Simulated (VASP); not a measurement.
# InSb in VASP: further runs

Runs on InSb. Level: PBE+D3(BJ). Tasks: single point.

All numbers are computed with VASP 6.6.1; they aren't measurements. Logs are shortened: lines on timing, memory, paths and dates and some standing lists are left out, and cuts for length are marked.

## 1. The cell of the first run

The cell holds a slab with vacuum, 2 atoms: a = 4.504 Å, b = 4.504 Å, c = 28.000 Å, α = 90.00°, β = 90.00°, γ = 120.00°.

## 2. Single point, PBE+D3(BJ)

Contents of INCAR:

```
SYSTEM = InSb
PREC     = Accurate       ! precision mode
ENCUT    = 400            ! plane-wave cutoff, eV
EDIFF    = 1E-6           ! SCF threshold, eV
ISMEAR   = 0              ! smearing method
SIGMA    = 0.02           ! smearing width, eV
LREAL    = .False.        ! projectors in reciprocal space
LASPH    = .True.         ! aspherical terms in the spheres
NELM     = 120            ! most SCF steps
ALGO     = Normal         ! electronic algorithm
ISIF     = 2              ! what is computed and relaxed
LWAVE    = .False.        ! write WAVECAR
LCHARG   = .False.        ! write CHGCAR
LDIPOL   = .True.       
IDIPOL   = 3            
DIPOL    = 0.5 0.5 0.500
GGA      = PE             ! functional
IVDW     = 12             ! dispersion correction
NBANDS   = 16             ! bands
GGA_COMPAT= .False.      
NELMDL   = -8
```

Contents of KPOINTS:

```
Automatic mesh
0
Gamma
  9 9 1
  0 0 0
```

Contents of POSCAR:

```
InSb
1.0
    4.5040000000      0.0000000000      0.0000000000
   -2.2520000000      3.9005784186      0.0000000000
    0.0000000000      0.0000000000     28.0000000000
In Sb
1 1
Direct
    0.3333333333      0.6666666667      0.5207500000
    0.6666666667      0.3333333333      0.4792500000
```

Potentials or basis: VASP PAW PBE potentials, release 64 (In_d, Sb).

Command:

```
cat potpaw_PBE.64/In_d/POTCAR potpaw_PBE.64/Sb/POTCAR > POTCAR
mpirun -np 1 vasp_std > vasp.out
```

OUTCAR:

```text
SYSTEM = InSb
   PREC = Accurate
   ENCUT = 400
   EDIFF = 1E-6
   ISMEAR = 0
   LREAL = .False.
   LASPH = .True.
   NELM = 120
   ISIF = 2
   GGA = PE
   IVDW = 12
   NELMDL = -8
 IVDW          = 12

 ion  position               nearest neighbor table
   1  0.333  0.667  0.521-   2 2.85   2 2.85   2 2.85
   2  0.667  0.333  0.479-   1 2.85   1 2.85   1 2.85

  LATTYP: Found a hexagonal cell.
 ALAT       =     4.5040000000
 C/A-ratio  =     6.2166962700

  Lattice vectors:

 A1 = (   4.5040000000,   0.0000000000,   0.0000000000)
 A2 = (  -2.2520000000,   3.9005784186,   0.0000000000)
 A3 = (   0.0000000000,   0.0000000000,  28.0000000000)

Analysis of symmetry for initial positions (statically):
=====================================================================
 Subroutine PRICEL returns:
 Original cell was already a primitive cell.

 Routine SETGRP: Setting up the symmetry group for a
 hexagonal supercell.

 Subroutine GETGRP returns: Found  6 space group operations
 (whereof  6 operations were pure point group operations)
 out of a pool of 24 trial point group operations.

The static configuration has the point symmetry C_3v.

Analysis of symmetry for dynamics (positions and initial velocities):
=====================================================================
 Subroutine PRICEL returns:
 Original cell was already a primitive cell.

 Routine SETGRP: Setting up the symmetry group for a
 hexagonal supercell.

 Subroutine GETGRP returns: Found  6 space group operations
 (whereof  6 operations were pure point group operations)
 out of a pool of 24 trial point group operations.

The dynamic configuration has the point symmetry C_3v.

 Subroutine INISYM returns: Found  6 space group operations
 (whereof  6 operations are pure point group operations),
 and found     1 'primitive' translations

----------------------------------------------------------------------------------------

                                     Primitive cell

  volume of cell :     491.9097

  direct lattice vectors                    reciprocal lattice vectors
     4.504000000  0.000000000  0.000000000     0.222024867  0.128186117  0.000000000
    -2.252000000  3.900578419  0.000000000     0.000000000  0.256372233  0.000000000
     0.000000000  0.000000000 28.000000000     0.000000000  0.000000000  0.035714286

  length of vectors
     4.504000000  4.504000000 28.000000000     0.256372233  0.256372233  0.035714286

  position of ions in fractional coordinates (direct lattice)
     0.333333333  0.666666667  0.520750000
     0.666666667  0.333333333  0.479250000

  ion indices of the primitive-cell ions
   primitive index   ion index
                 1           1
                 2           2

----------------------------------------------------------------------------------------

 KPOINTS: Automatic mesh

Automatic generation of k-mesh.
 Grid dimensions read from file:
 generate k-points for:    9    9    1

 Generating k-lattice:

  Cartesian coordinates                     Fractional coordinates (reciprocal lattice)
     0.024669430  0.014242902  0.000000000     0.111111111  0.000000000  0.000000000
     0.000000000  0.028485804  0.000000000     0.000000000  0.111111111  0.000000000
     0.000000000  0.000000000  0.035714286     0.000000000  0.000000000  1.000000000

  Length of vectors
     0.028485804  0.028485804  0.035714286

  Shift w.r.t. Gamma in fractional coordinates (k-lattice)
     0.000000000  0.000000000  0.000000000

 Subroutine IBZKPT returns following result:
 ===========================================

 Found     12 irreducible k-points:

 Following reciprocal coordinates:
            Coordinates               Weight
  0.000000  0.000000  0.000000      1.000000
  0.111111  0.000000  0.000000      6.000000
  0.222222  0.000000  0.000000      6.000000
  0.333333  0.000000  0.000000      6.000000
  0.444444  0.000000  0.000000      6.000000
  0.111111  0.111111  0.000000      6.000000
  0.222222  0.111111  0.000000     12.000000
  0.333333  0.111111  0.000000     12.000000
  0.444444  0.111111  0.000000      6.000000
  0.222222  0.222222  0.000000      6.000000
  0.333333  0.222222  0.000000     12.000000
  0.333333  0.333333  0.000000      2.000000
   k-points           NKPTS =     12   k-points in BZ     NKDIM =     12   number of bands    NBANDS=     16
   number of dos      NEDOS =    301   number of ions     NIONS =      2
   total plane-waves  NPLWV = 172800
   dimension x,y,z NGX =    30 NGY =   30 NGZ =  192
   dimension x,y,z NGXF=    60 NGYF=   60 NGZF=  384
   ions per type =               1   1
   NGX,Y,Z   is equivalent  to a cutoff of  11.07, 11.07, 11.40 a.u.
   NGXF,Y,Z  is equivalent  to a cutoff of  22.15, 22.15, 22.80 a.u.
 SYSTEM =  InSb
   PREC   = accura    normal or accurate (medium, high low for compatibility)
   ISTART =      0    job   : 0-new  1-cont  2-samecut
   ICHARG =      2    charge: 1-file 2-atom 10-const
   ISPIN  =      1    spin polarized calculation?
   LNONCOLLINEAR =      F non collinear calculations
   LSORBIT =      F    spin-orbit coupling
   LASPH  =      T    aspherical Exc in radial PAW
   ENCUT  =  400.0 eV  29.40 Ry    5.42 a.u.   7.34  7.34 45.66*2*pi/ulx,y,z
   NELM   =    120;   NELMIN=  2; NELMDL= -8     # of ELM steps
   EDIFF  = 0.1E-05   stopping-criterion for ELM
   LREAL  =      F    real-space projection
   EDIFFG = 0.1E-04   stopping-criterion for IOM
   NSW    =      0    number of steps for IOM
   IBRION =     -1    ionic relax: 0-MD 1-quasi-New 2-CG
   NFREE  =      0    steps in history (QN), initial steepest desc. (CG)
   ISIF   =      2    stress and relaxation
   ISYM   =      2    0-nonsym 1-usesym 2-fastsym
   POTIM  = 0.5000    time-step for ionic-motion
   TEBEG  =    0.0;   TEEND  =   0.0 temperature during run
   PSTRESS=    0.0 pullay stress
   NELECT =      18.0000    total number of electrons
   NUPDOWN=      -1.0000    fix difference up-down
   EMIN   =  10.00;   EMAX   =-10.00  energy-range for DOS
   EFERMI =   0.00;   METHOD = LEGACY
   ISMEAR =     0;   SIGMA  =   0.02  broadening in eV -4-tet -1-fermi 0-gaus
   EFERMI_NEDOS =   21; number of points for ismear=-14 and -15
   IALGO  =     38    algorithm
   IMIX   =      4    mixing-type and parameters
     AMIX     =   0.40;   BMIX     =  1.00
     AMIX_MAG =   1.60;   BMIX_MAG =  1.00
  volume/ion in A,a.u.               =     245.95      1659.79
  Fermi-wavevector in a.u.,A,eV,Ry     =   0.543505  1.027076  4.019135  0.295398
  Thomas-Fermi vector in A             =   1.572012
   LORBIT       =      0    0 simple, 1 ext, 2 COOP (PROOUT), +10 PAW based schemes
   GGA     = PE    functional components
   LHFCALC =     F    Hartree Fock is set to
   AEXX    =    0.0000 exact exchange contribution
   IVDW    =    12    specifies the selected vdW correction
   LEPSILON=     F    determine dielectric tensor
   LRPA    =     F    only Hartree local field effects (RPA)
 non-spin polarized calculation
 Gauss-broadening in eV      SIGMA  =   0.02
  energy-cutoff  :      400.00
  volume of cell :      491.91
 maximum number of plane-waves:      9037
 NGX is ok and might be reduce to    30
   NGX = 15   NGY = 15   NGZ = 91

 dipolmoment           0.000000      0.000000      0.000001 electrons x Angstroem

 number of electron      17.9999992 magnetization

 dipolmoment           0.000000      0.000000     -0.096171 electrons x Angstroem

 Free energy of the ion-electron system (eV)
  ---------------------------------------------------
  ext. energy  EPLUGINS =         0.00000000
  ---------------------------------------------------
  free energy    TOTEN  =        -5.99787620 eV

  energy without entropy =       -5.99787620  energy(sigma->0) =       -5.99787620

 E-fermi :  -2.5318     XC(G=0):  -1.6817

 val. band max:       -2.6243123712   @ k =   0.0000   0.0000   0.0000
 cond. band min:      -2.4405608939   @ k =   0.3333   0.3333   0.0000
 fundamental gap:      0.1837514773
 Fermi energy:        -2.5317883075

 k-point     1 :       0.0000    0.0000    0.0000
  band No.  band energies     occupation
      1     -17.2615      2.00000
      2     -17.2191      2.00000
      3     -17.2191      2.00000
      4     -17.1064      2.00000
      5     -17.1064      2.00000
      6     -12.3905      2.00000
[... 8 lines left out ...]
     15       1.2445      0.00000
     16       1.5511      0.00000

 k-point     2 :       0.1111    0.0000    0.0000
  band No.  band energies     occupation
      1     -17.2600      2.00000
      2     -17.2230      2.00000
      3     -17.2194      2.00000
      4     -17.1080      2.00000
      5     -17.1032      2.00000
      6     -12.2914      2.00000
[... 8 lines left out ...]
     15       1.5464      0.00000
     16       1.6938      0.00000

 k-point     3 :       0.2222    0.0000    0.0000
  band No.  band energies     occupation
      1     -17.2578      2.00000
      2     -17.2311      2.00000
      3     -17.2203      2.00000
      4     -17.1116      2.00000
      5     -17.0948      2.00000
      6     -12.0099      2.00000
[... 8 lines left out ...]
     15       2.1404      0.00000
     16       2.1509      0.00000

 k-point     4 :       0.3333    0.0000    0.0000
  band No.  band energies     occupation
      1     -17.2609      2.00000
      2     -17.2350      2.00000
      3     -17.2214      2.00000
      4     -17.1156      2.00000
      5     -17.0850      2.00000
      6     -11.6087      2.00000
[... 8 lines left out ...]
     15       2.5352      0.00000
     16       2.6892      0.00000

 k-point     5 :       0.4444    0.0000    0.0000
  band No.  band energies     occupation
      1     -17.2663      2.00000
      2     -17.2342      2.00000
      3     -17.2222      2.00000
      4     -17.1180      2.00000
      5     -17.0786      2.00000
      6     -11.2610      2.00000
[... 8 lines left out ...]
     15       2.8408      0.00000
     16       3.1050      0.00000

 k-point     6 :       0.1111    0.1111    0.0000
  band No.  band energies     occupation
      1     -17.2580      2.00000
      2     -17.2289      2.00000
      3     -17.2202      2.00000
      4     -17.1102      2.00000
      5     -17.0977      2.00000
      6     -12.1007      2.00000
[... 8 lines left out ...]
     15       1.8631      0.00000
     16       2.1352      0.00000

 k-point     7 :       0.2222    0.1111    0.0000
  band No.  band energies     occupation
      1     -17.2584      2.00000
      2     -17.2344      2.00000
      3     -17.2217      2.00000
      4     -17.1132      2.00000
      5     -17.0895      2.00000
      6     -11.7545      2.00000
[... 8 lines left out ...]
     15       2.0763      0.00000
     16       2.5235      0.00000

 k-point     8 :       0.3333    0.1111    0.0000
  band No.  band energies     occupation
      1     -17.2634      2.00000
      2     -17.2346      2.00000
      3     -17.2231      2.00000
      4     -17.1156      2.00000
      5     -17.0823      2.00000
      6     -11.3591      2.00000
[... 8 lines left out ...]
     15       2.7424      0.00000
     16       3.0731      0.00000

 k-point     9 :       0.4444    0.1111    0.0000
  band No.  band energies     occupation
      1     -17.2663      2.00000
      2     -17.2337      2.00000
      3     -17.2237      2.00000
      4     -17.1165      2.00000
      5     -17.0795      2.00000
      6     -11.1603      2.00000
[... 8 lines left out ...]
     15       3.2920      0.00000
     16       3.4253      0.00000

 k-point    10 :       0.2222    0.2222    0.0000
  band No.  band energies     occupation
      1     -17.2614      2.00000
      2     -17.2347      2.00000
      3     -17.2242      2.00000
      4     -17.1132      2.00000
      5     -17.0854      2.00000
      6     -11.3993      2.00000
[... 8 lines left out ...]
     15       2.5782      0.00000
     16       2.8492      0.00000

 k-point    11 :       0.3333    0.2222    0.0000
  band No.  band energies     occupation
      1     -17.2645      2.00000
      2     -17.2334      2.00000
      3     -17.2262      2.00000
      4     -17.1127      2.00000
      5     -17.0834      2.00000
      6     -11.1040      2.00000
[... 8 lines left out ...]
     15       3.2091      0.00000
     16       3.4642      0.00000

 k-point    12 :       0.3333    0.3333    0.0000
  band No.  band energies     occupation
      1     -17.2646      2.00000
      2     -17.2328      2.00000
      3     -17.2277      2.00000
      4     -17.1105      2.00000
      5     -17.0849      2.00000
      6     -10.9907      2.00000
[... 8 lines left out ...]
     15       3.4057      0.00000
     16       3.8364      0.00000

------------------------ aborting loop because EDIFF is reached ----------------------------------------

 vacuum level on the upper side and lower side of the slab       (xc-potential included)        -0.491         0.479

 Edisp (eV)   -0.30125

 E8    (eV) :    -0.1547

  FORCE on cell =-STRESS in cart. coord.  units (eV):
  Direction    XX          YY          ZZ          XY          YZ          ZX
  --------------------------------------------------------------------------------------
  -------------------------------------------------------------------------------------
  Total       0.22938     0.22938    -1.10130     0.00000     0.00000     0.00000
  in kB       0.74710     0.74710    -3.58701     0.00000     0.00000     0.00000
  external pressure =       -0.70 kB  Pullay stress =        0.00 kB

 VOLUME and BASIS-vectors are now :
 -----------------------------------------------------------------------------
  energy-cutoff  :      400.00
  volume of cell :      491.91
      direct lattice vectors                 reciprocal lattice vectors
     4.504000000  0.000000000  0.000000000     0.222024867  0.128186117  0.000000000
    -2.252000000  3.900578419  0.000000000     0.000000000  0.256372233  0.000000000
     0.000000000  0.000000000 28.000000000     0.000000000  0.000000000  0.035714286

 POSITION                                       TOTAL-FORCE (eV/Angst)
 -----------------------------------------------------------------------------------
     -0.00000      2.60039     14.58100         0.000000      0.000000     -0.932209
      2.25200      1.30019     13.41900        -0.000000      0.000000      0.932209
 -----------------------------------------------------------------------------------
    total drift:                                0.000000      0.000000     -0.000379

  FREE ENERGIE OF THE ION-ELECTRON SYSTEM (eV)
  ---------------------------------------------------
  free  energy   TOTEN  =        -6.2991222388 eV

  energy  without entropy=       -6.2991222388  energy(sigma->0) =       -6.29912224

 vacuum level on the upper side and lower side of the slab         0.739         1.730
```

Run time: 4.6 min. Hardware: 1 thread of Intel Xeon (Emerald Rapids), shared host; peak memory 0.44 GiB.

Results:

* Free energy: -6.2991 eV
* Largest force: 0.932 eV/Å
* Band gap on the k mesh: 0.18 eV (least direct gap 0.82 eV)
* Dispersion energy per atom: -0.151 eV

Forces on the atoms (eV/Å):
```
In   0.000  0.000 -0.932
Sb   0.000  0.000  0.932
```

Caveat: semilocal functionals underestimate gaps, and a narrow one can read as zero; spin-orbit coupling is left out, which moves the levels of the heavy elements.

## 3. Single point, PBE+D3(BJ)

This run uses another cell than the first one.

Contents of INCAR:

```
PREC = Accurate
ENCUT = 400
EDIFF = 1E-6
ISMEAR = 0
SIGMA = 0.02
LREAL = F
LASPH = T
NELM = 120
ALGO = Normal
ISIF = 2
LWAVE = F
LCHARG = F
LDIPOL = T
IDIPOL = 3
DIPOL = 0.5 0.5 0.500
GGA = PE
IVDW = 12
NBANDS = 16
GGA_COMPAT = F
NELMDL = -8
```

Contents of KPOINTS:

```
regular mesh
0
Gamma
  9 9 1
```

Contents of POSCAR:

```
InSb
1.0
    4.7280000000      0.0000000000      0.0000000000
   -2.3640000000      4.0945681091      0.0000000000
    0.0000000000      0.0000000000     28.0000000000
In Sb
1 1
Direct
    0.3333333333      0.6666666667      0.5177857143
    0.6666666667      0.3333333333      0.4822142857
```

Potentials or basis: VASP PAW PBE potentials, release 64 (In_d, Sb).

Command:

```
cat potpaw_PBE.64/In_d/POTCAR potpaw_PBE.64/Sb/POTCAR > POTCAR
mpirun -np 1 vasp_std > vasp.out
```

It took 2.2 min on 1 thread of Intel Xeon 8481C, shared host; peak memory 0.48 GiB.

The run converged. Its results:

| Property | Result |
| --- | --- |
| Free energy | -6.3735 eV |
| Largest force | 0.689 eV/Å |
| Band gap on the k mesh | 0.74 eV |
| Dispersion energy per atom | -0.135 eV |

Forces on the atoms (eV/Å):
```
In   0.000  0.000 -0.689
Sb   0.000  0.000  0.689
```

Levels at points of the mesh, in eV from the valence-band top:
```csv
k point,band 5,band 6,band 7,band 8,band 9,band 10,band 11,band 12,band 13,band 14
"(0.00, 0.00, 0.00)",-14.13,-9.13,-2.83,0.00,0.00,0.74,2.24,3.89,3.89,4.07
```

Caveat: semilocal functionals underestimate gaps, and a narrow one can read as zero; spin-orbit coupling is left out, which moves the levels of the heavy elements.
